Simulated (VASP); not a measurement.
# TmZnS3 (P4/mmm) in VASP: relaxation of cell and atoms with PBE

Aim: the relaxation of cell and atoms of TmZnS3 with PBE.

Program: VASP 6.6.1. These are calculated values, not measurements. Logs are shortened: lines on timing, memory, paths and dates and some standing lists are left out, and cuts for length are marked.

### 1 The cell of the first run

It takes space group P4/mmm (No. 123, tetragonal). The conventional cell has a = 3.666 Å, b = 3.666 Å, c = 7.894 Å, α = 90.00°, β = 90.00°, γ = 90.00°. Tm (site symmetry 4/mmm) has 6 S at 2.59 to 2.67 Å within 3.4 Å. Within 4.0 Å of Zn (site symmetry 4/mmm) lie 10 S at 2.89 to 3.95 Å and 4 Zn at 3.67 Å. Within 3.4 Å of S (site symmetry 4mm) lie 1 S at 2.55 Å and 1 Tm at 2.67 Å and 4 Zn at 2.89 Å. Within 3.4 Å of S (site symmetry 4/mmm) lie 4 Tm at 2.59 Å.

The cell was built from a structure type or drawn by symmetry, and may not be a known phase.

### 2 Relaxation of cell and atoms, PBE

Contents of INCAR:

```
ALGO = Normal
EDIFF = 1E-7
EDIFFG = -0.01
ENCUT = 500
GGA = PE
GGA_COMPAT = False
IBRION = 2
ISIF = 3
ISMEAR = 0
LASPH = True
LCHARG = False
LMAXMIX = 6
LREAL = False
LWAVE = False
NELM = 200
NELMIN = 4
NSW = 100
PREC = Accurate
SIGMA = 0.1
```

Contents of KPOINTS:

```
k-points
0
Gamma
  10 10 6
```

Contents of POSCAR:

```
TmZnS3
1.0
    3.6663741799      0.0000000000      0.0000000000
    0.0000000000      3.6663741799      0.0000000000
    0.0000000000      0.0000000000      7.8937548236
Tm Zn S
1 1 3
Direct
    0.0000000000      0.0000000000      0.5000000000
    0.5000000000      0.5000000000      0.0000000000
    0.0000000000      0.0000000000      0.1618329888
    0.0000000000      0.0000000000      0.8381670112
    0.5000000000      0.5000000000      0.5000000000
```

Potentials or basis: VASP PAW PBE potentials, release 64 (Tm_3, Zn, S), 4f in core.

Run with:

```sh
$ cat potpaw_PBE.64/Tm_3/POTCAR potpaw_PBE.64/Zn/POTCAR potpaw_PBE.64/S/POTCAR > POTCAR
$ mpirun -np 1 vasp_std > vasp.out
```

OUTCAR:

```text
EDIFF = 1E-7
   EDIFFG = -0.01
   ENCUT = 500
   GGA = PE
   IBRION = 2
   ISIF = 3
   ISMEAR = 0
   LASPH = True
   LREAL = False
   NELM = 200
   NELMIN = 4
   NSW = 100
   PREC = Accurate

 ion  position               nearest neighbor table
   1  0.000  0.000  0.500-   5 2.59   5 2.59   5 2.59   5 2.59   3 2.67   4 2.67
   2  0.500  0.500  0.000-   3 2.89   4 2.89   3 2.89   4 2.89   3 2.89   4 2.89   3 2.89   4 2.89

   3  0.000  0.000  0.162-   4 2.55   1 2.67   2 2.89   2 2.89   2 2.89   2 2.89
   4  0.000  0.000  0.838-   3 2.55   1 2.67   2 2.89   2 2.89   2 2.89   2 2.89
   5  0.500  0.500  0.500-   1 2.59   1 2.59   1 2.59   1 2.59

  LATTYP: Found a simple tetragonal cell.
 ALAT       =     3.6663741799
 C/A-ratio  =     2.1530139686

  Lattice vectors:

 A1 = (   3.6663741799,   0.0000000000,   0.0000000000)
 A2 = (   0.0000000000,   3.6663741799,   0.0000000000)
 A3 = (   0.0000000000,   0.0000000000,   7.8937548236)

Analysis of symmetry for initial positions (statically):
=====================================================================
 Subroutine PRICEL returns:
 Original cell was already a primitive cell.

 Routine SETGRP: Setting up the symmetry group for a
 simple tetragonal supercell.

 Subroutine GETGRP returns: Found 16 space group operations
 (whereof 16 operations were pure point group operations)
 out of a pool of 16 trial point group operations.

The static configuration has the point symmetry D_4h.

Analysis of symmetry for dynamics (positions and initial velocities):
=====================================================================
 Subroutine PRICEL returns:
 Original cell was already a primitive cell.

 Routine SETGRP: Setting up the symmetry group for a
 simple tetragonal supercell.

 Subroutine GETGRP returns: Found 16 space group operations
 (whereof 16 operations were pure point group operations)
 out of a pool of 16 trial point group operations.

The dynamic configuration has the point symmetry D_4h.

 Subroutine INISYM returns: Found 16 space group operations
 (whereof 16 operations are pure point group operations),
 and found     1 'primitive' translations

----------------------------------------------------------------------------------------

                                     Primitive cell

  volume of cell :     106.1102

  direct lattice vectors                    reciprocal lattice vectors
     3.666374180  0.000000000  0.000000000     0.272749030  0.000000000  0.000000000
     0.000000000  3.666374180  0.000000000     0.000000000  0.272749030  0.000000000
     0.000000000  0.000000000  7.893754824     0.000000000  0.000000000  0.126682425

  length of vectors
     3.666374180  3.666374180  7.893754824     0.272749030  0.272749030  0.126682425

  position of ions in fractional coordinates (direct lattice)
     0.000000000  0.000000000  0.500000000
     0.500000000  0.500000000  0.000000000
     0.000000000  0.000000000  0.161832989
     0.000000000  0.000000000  0.838167011
     0.500000000  0.500000000  0.500000000

  ion indices of the primitive-cell ions
   primitive index   ion index
                 1           1
                 2           2
                 3           3
                 4           4
                 5           5

----------------------------------------------------------------------------------------

 KPOINTS: k-points

Automatic generation of k-mesh.
 Grid dimensions read from file:
 generate k-points for:   10   10    6

 Generating k-lattice:

  Cartesian coordinates                     Fractional coordinates (reciprocal lattice)
     0.027274903  0.000000000  0.000000000     0.100000000  0.000000000  0.000000000
     0.000000000  0.027274903  0.000000000     0.000000000  0.100000000  0.000000000
     0.000000000  0.000000000  0.021113737     0.000000000  0.000000000  0.166666667

  Length of vectors
     0.027274903  0.027274903  0.021113737

  Shift w.r.t. Gamma in fractional coordinates (k-lattice)
     0.000000000  0.000000000  0.000000000

 Subroutine IBZKPT returns following result:
 ===========================================

 Found     84 irreducible k-points:

 Following reciprocal coordinates:
            Coordinates               Weight
  0.000000  0.000000  0.000000      1.000000
  0.100000  0.000000  0.000000      4.000000
  0.200000  0.000000  0.000000      4.000000
  0.300000  0.000000  0.000000      4.000000
  0.400000  0.000000  0.000000      4.000000
  0.500000  0.000000  0.000000      2.000000
[... 16 lines left out ...]
  0.100000  0.000000  0.166667      8.000000
  0.200000  0.000000  0.166667      8.000000
 [... further k-points ...]
   k-points           NKPTS =     84   k-points in BZ     NKDIM =     84   number of bands    NBANDS=     23
   number of dos      NEDOS =    301   number of ions     NIONS =      5
   total plane-waves  NPLWV =  47040
   dimension x,y,z NGX =    28 NGY =   28 NGZ =   60
   dimension x,y,z NGXF=    56 NGYF=   56 NGZF=  120
   ions per type =               1   1   3
   NGX,Y,Z   is equivalent  to a cutoff of  12.70, 12.70, 12.64 a.u.
   NGXF,Y,Z  is equivalent  to a cutoff of  25.39, 25.39, 25.27 a.u.
 SYSTEM =  unknown system
   PREC   = accura    normal or accurate (medium, high low for compatibility)
   ISTART =      0    job   : 0-new  1-cont  2-samecut
   ICHARG =      2    charge: 1-file 2-atom 10-const
   ISPIN  =      1    spin polarized calculation?
   LNONCOLLINEAR =      F non collinear calculations
   LSORBIT =      F    spin-orbit coupling
   LASPH  =      T    aspherical Exc in radial PAW
   ENCUT  =  500.0 eV  36.75 Ry    6.06 a.u.   6.68  6.68 14.39*2*pi/ulx,y,z
   NELM   =    200;   NELMIN=  4; NELMDL= -5     # of ELM steps
   EDIFF  = 0.1E-06   stopping-criterion for ELM
   LREAL  =      F    real-space projection
   EDIFFG = -.1E-01   stopping-criterion for IOM
   NSW    =    100    number of steps for IOM
   IBRION =      2    ionic relax: 0-MD 1-quasi-New 2-CG
   NFREE  =      1    steps in history (QN), initial steepest desc. (CG)
   ISIF   =      3    stress and relaxation
   ISYM   =      2    0-nonsym 1-usesym 2-fastsym
   POTIM  = 0.5000    time-step for ionic-motion
   TEBEG  =    0.0;   TEEND  =   0.0 temperature during run
   PSTRESS=    0.0 pullay stress
   NELECT =      39.0000    total number of electrons
   NUPDOWN=      -1.0000    fix difference up-down
   EMIN   =  10.00;   EMAX   =-10.00  energy-range for DOS
   EFERMI =   0.00;   METHOD = LEGACY
   ISMEAR =     0;   SIGMA  =   0.10  broadening in eV -4-tet -1-fermi 0-gaus
   EFERMI_NEDOS =   21; number of points for ismear=-14 and -15
   IALGO  =     38    algorithm
   IMIX   =      4    mixing-type and parameters
     AMIX     =   0.40;   BMIX     =  1.00
     AMIX_MAG =   1.60;   BMIX_MAG =  1.00
  volume/ion in A,a.u.               =      21.22       143.21
  Fermi-wavevector in a.u.,A,eV,Ry     =   1.172674  2.216033 18.710247  1.375164
  Thomas-Fermi vector in A             =   2.309099
   LORBIT       =      0    0 simple, 1 ext, 2 COOP (PROOUT), +10 PAW based schemes
   GGA     = PE    functional components
   LHFCALC =     F    Hartree Fock is set to
   AEXX    =    0.0000 exact exchange contribution
   IVDW    =     0    specifies the selected vdW correction
   LEPSILON=     F    determine dielectric tensor
   LRPA    =     F    only Hartree local field effects (RPA)
 conjugate gradient relaxation of ions
 non-spin polarized calculation
 Gauss-broadening in eV      SIGMA  =   0.10
  energy-cutoff  :      500.00
  volume of cell :      106.11
 maximum number of plane-waves:      2724
 NGX is ok and might be reduce to    28
   NGX = 13   NGY = 13   NGZ = 29

--------------------------------------- Ionic step        1  -------------------------------------------

 number of electron      39.0000001 magnetization

 Free energy of the ion-electron system (eV)
  ---------------------------------------------------
  ext. energy  EPLUGINS =         0.00000000
  ---------------------------------------------------
  free energy    TOTEN  =       -21.31824914 eV

  energy without entropy =      -21.30859909  energy(sigma->0) =      -21.31342412

------------------------ aborting loop because EDIFF is reached ----------------------------------------

  FORCE on cell =-STRESS in cart. coord.  units (eV):
  Direction    XX          YY          ZZ          XY          YZ          ZX
  --------------------------------------------------------------------------------------
  -------------------------------------------------------------------------------------
  Total        0.2329823      0.2329823      0.7265351      0.0000000      0.0000000     -0.0000000
  in kB        3.5178417      3.5178417     10.9700839      0.0000000      0.0000000     -0.0000000
  external PRESSURE =       6.0019225 kB  Pullay stress =       0.0000000 kB

 VOLUME and BASIS-vectors are now :
 -----------------------------------------------------------------------------
  energy-cutoff  :      500.00
  volume of cell :      106.11
      direct lattice vectors                 reciprocal lattice vectors
     3.666374180  0.000000000  0.000000000     0.272749030  0.000000000  0.000000000
     0.000000000  3.666374180  0.000000000     0.000000000  0.272749030  0.000000000
     0.000000000  0.000000000  7.893754824     0.000000000  0.000000000  0.126682425
[... 79 lines left out ...]
 POSITION                                       TOTAL-FORCE (eV/Angst)
 -----------------------------------------------------------------------------------
      0.00000      0.00000      3.96875         0.000000     -0.000000      0.000000
      1.83645      1.83645     -0.00000         0.000000     -0.000000      0.000000
      0.00000      0.00000      1.28526        -0.000000      0.000000      0.010289
      0.00000      0.00000      6.65224        -0.000000     -0.000000     -0.010289
      1.83645      1.83645      3.96875         0.000000     -0.000000      0.000000
 -----------------------------------------------------------------------------------
    total drift:                                0.000000      0.000000      0.000000

  FREE ENERGIE OF THE ION-ELECTRON SYSTEM (eV)
  ---------------------------------------------------
  free  energy   TOTEN  =       -21.3206675064 eV

  energy  without entropy=      -21.3110466883  energy(sigma->0) =      -21.31585710

--------------------------------------- Ionic step        4  -------------------------------------------

 number of electron      39.0000013 magnetization

 Free energy of the ion-electron system (eV)
  ---------------------------------------------------
  ext. energy  EPLUGINS =         0.00000000
  ---------------------------------------------------
  free energy    TOTEN  =       -21.32069560 eV

  energy without entropy =      -21.31110288  energy(sigma->0) =      -21.31589924

 E-fermi :   3.1793     XC(G=0):  -9.8363

 val. band max:        3.1746266275   @ k =   0.0000   0.0000   0.3333
 cond. band min:       3.1856234039   @ k =   0.2000   0.0000   0.3333
 fundamental gap:      0.0109967763
 Fermi energy:         3.1792582307

 k-point     1 :       0.0000    0.0000    0.0000
  band No.  band energies     occupation
      1     -21.5901      2.00000
      2     -21.5901      2.00000
      3     -21.5896      2.00000
      4     -10.2019      2.00000
      5      -9.6248      2.00000
      6      -8.0607      2.00000
[... 15 lines left out ...]
     22       3.9036      0.00000
     23       6.2421      0.00000
[... 575 lines left out ...]
      1     -21.6915      2.00000
      2     -21.5821      2.00000
      3     -21.5780      2.00000
      4      -9.8978      2.00000
      5      -9.3994      2.00000
      6      -7.9800      2.00000
[... 15 lines left out ...]
     22       4.6023      0.00000
     23       7.2306      0.00000

 [... further k-points ...]
[... 5 lines left out ...]
  --------------------------------------------------------------------------------------
  -------------------------------------------------------------------------------------
  Total        0.0103408      0.0103408     -0.0019521      0.0000000     -0.0000000     -0.0000000
  in kB        0.1548089      0.1548089     -0.0292248      0.0000000     -0.0000000     -0.0000000
  external PRESSURE =       0.0934643 kB  Pullay stress =       0.0000000 kB

 VOLUME and BASIS-vectors are now :
 -----------------------------------------------------------------------------
  energy-cutoff  :      500.00
  volume of cell :      107.02
      direct lattice vectors                 reciprocal lattice vectors
     3.671297852 -0.000000000 -0.000000000     0.272383239  0.000000000  0.000000000
    -0.000000000  3.671297852 -0.000000000     0.000000000  0.272383239 -0.000000000
    -0.000000000  0.000000000  7.940200274     0.000000000  0.000000000  0.125941408

 POSITION                                       TOTAL-FORCE (eV/Angst)
 -----------------------------------------------------------------------------------
     -0.00000      0.00000      3.97010        -0.000000     -0.000000      0.000000
      1.83565      1.83565     -0.00000        -0.000000     -0.000000      0.000000
      3.67130      3.67130      1.28619        -0.000000      0.000000      0.003578
      3.67130      0.00000      6.65402         0.000000     -0.000000     -0.003578
      1.83565      1.83565      3.97010        -0.000000     -0.000000      0.000000
 -----------------------------------------------------------------------------------
    total drift:                                0.000000      0.000000     -0.000000

  FREE ENERGIE OF THE ION-ELECTRON SYSTEM (eV)
  ---------------------------------------------------
  free  energy   TOTEN  =       -21.3206955995 eV

  energy  without entropy=      -21.3111028780  energy(sigma->0) =      -21.31589924

 reached required accuracy - stopping structural energy minimisation
```

Wall time 3.7 min (1 thread of Intel Xeon 6975P-C (Granite Rapids), shared host); peak memory 0.35 GiB.

What came out:

```
Free energy                           : -21.3207 eV
Relaxed volume                        : 21.40 Å³/atom
Relaxed cell                          : a = 3.671 Å, b = 3.671 Å, c = 7.940 Å, α = 90.00°, β = 90.00°, γ = 90.00°
Space group after relaxing (to 0.1 Å) : P4/mmm (No. 123)
Energy gained by relaxing             : 0.5 meV/atom
Ionic steps                           : 4
Pressure after relaxing               : 0.0 GPa
Largest force after relaxing          : 0.004 eV/Å
Band gap on the k mesh                : zero (an odd number of electrons rules out a gap without spin polarisation)
```

Forces in eV/Å, atoms in the order of the input:
```
Tm   0.000  0.000  0.000
Zn   0.000  0.000  0.000
S    0.000  0.000  0.004
S    0.000  0.000 -0.004
S    0.000  0.000  0.000
```

Step by step:
```csv
step,energy change (eV),largest force (eV/Å),pressure (GPa),volume (Å³)
1,0.0000,0.0186,0.60,106.11
2,-0.0023,0.0077,-0.19,107.33
3,-0.0024,0.0103,-0.03,107.08
4,-0.0024,0.0036,0.01,107.02
```

Final structure:
```yaml
crystal:
  lattice:
    - [3.67130, 0.00000, 0.00000]
    - [0.00000, 3.67130, 0.00000]
    - [0.00000, 0.00000, 7.94020]
  atoms:
    - { symbol: Tm, position: [0.00000, 0.00000, 0.50000] }
    - { symbol: Zn, position: [0.50000, 0.50000, 0.00000] }
    - { symbol: S, position: [0.00000, 0.00000, 0.16198] }
    - { symbol: S, position: [0.00000, 0.00000, 0.83802] }
    - { symbol: S, position: [0.50000, 0.50000, 0.50000] }
```

Levels at points of the mesh, in eV from the Fermi level:
```tsv
k point	band 17	band 18	band 19	band 20	band 21	band 22
(0.00, 0.00, 0.00)	-1.30	-0.26	-0.26	-0.12	-0.10	0.72
(0.50, 0.00, 0.00)	-1.19	-0.77	-0.04	0.56	2.64	4.42
(0.50, 0.50, 0.00)	-1.95	-1.95	-1.79	-0.87	0.92	2.56
(0.00, 0.00, 0.50)	-1.65	-1.13	-0.10	0.08	0.08	0.34
(0.50, 0.00, 0.50)	-2.51	-0.88	-0.66	0.15	2.72	4.24
(0.50, 0.50, 0.50)	-1.98	-1.27	-1.27	-0.55	-0.47	1.55
```

Caveat: spin-orbit coupling is left out, which moves the levels of the heavy elements; the 4f electrons are frozen in the core, so they carry no moment and show no levels; the run has no spin polarisation. With open d or f shells a metallic result of PBE can be an artefact of self-interaction; +U or a hybrid may open a gap.
